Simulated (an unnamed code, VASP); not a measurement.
MgSiN in VASP and in the unnamed code

```xyz
6
Lattice="-0.0371 3.0986 -0.0015 -0.0064 -0.0019 3.8982 6.2350 -0.0743 -0.0102" Properties=species:S:1:pos:R:3 pbc="T T T"
Mg    3.1349   -0.1569    0.1321
Mg   -0.1009   -0.0956    0.0893
Si    1.5319    1.6139    1.7824
Si    4.7368    1.5121    1.9812
N     1.4085    1.5672   -0.1383
N     4.7956    1.5690    0.0229
```

Change from the starting cell: cell x2, atoms moved at random (sigma 0.1 Å) and cell strained at random (1.5 %), then relaxed without symmetry.

Alike in both runs: task relaxation of cell and atoms; functional PBE; k mesh 8 × 6 × 4; occupations gaussian, width 0.2 eV; no spin polarisation.

|  | VASP | unnamed code |
| --- | --- | --- |
| version | VASP 6.6.1 | unnamed code |
| potentials or method | VASP PAW PBE potentials, release 64 (Mg, Si, N), cutoff 600 eV | scalar-relativistic, plane waves, PAW |
| valence electrons in the cell | 22 | 38 |

|  | VASP | unnamed code | unnamed code less VASP |
| --- | --- | --- | --- |
| gap on the k mesh at the Fermi level, each at its own relaxed structure (eV) | none | none | - |
| relaxed volume (Å³/atom) | 11.95 | 12.01 | +0.066 |
| relaxed length of the cell vector where the two differ most in proportion (Å) | 6.122 | 6.140 | +0.0175 |

A gap of «none» marks a metal or a gap that the smearing closes. VASP's potentials hold 22 valence electrons a cell and the unnamed code's 38, so a difference there can come from the potentials and not from the codes.

Run times:

|  | VASP | unnamed code |
| --- | --- | --- |
| wall time | not given | 52 s |
| run on | 1 core | 1 thread |
| processor | Intel Xeon Platinum 8375C (Ice Lake) | Intel Xeon 6975P-C (Granite Rapids) |
| launch command | `mpirun -np 1 vasp_std > vasp.out` | `dft run input.yaml --threads 1 --pin off --max-ram 2560MiB --backend cpu --events-out ev --progress --plain --runs-dir out` |

Each run was timed once on a host shared with other jobs, which can slow it. The unnamed code's time covers its whole relaxation, of 6 steps. The unnamed code was a development build. These times show the scale of the cost.
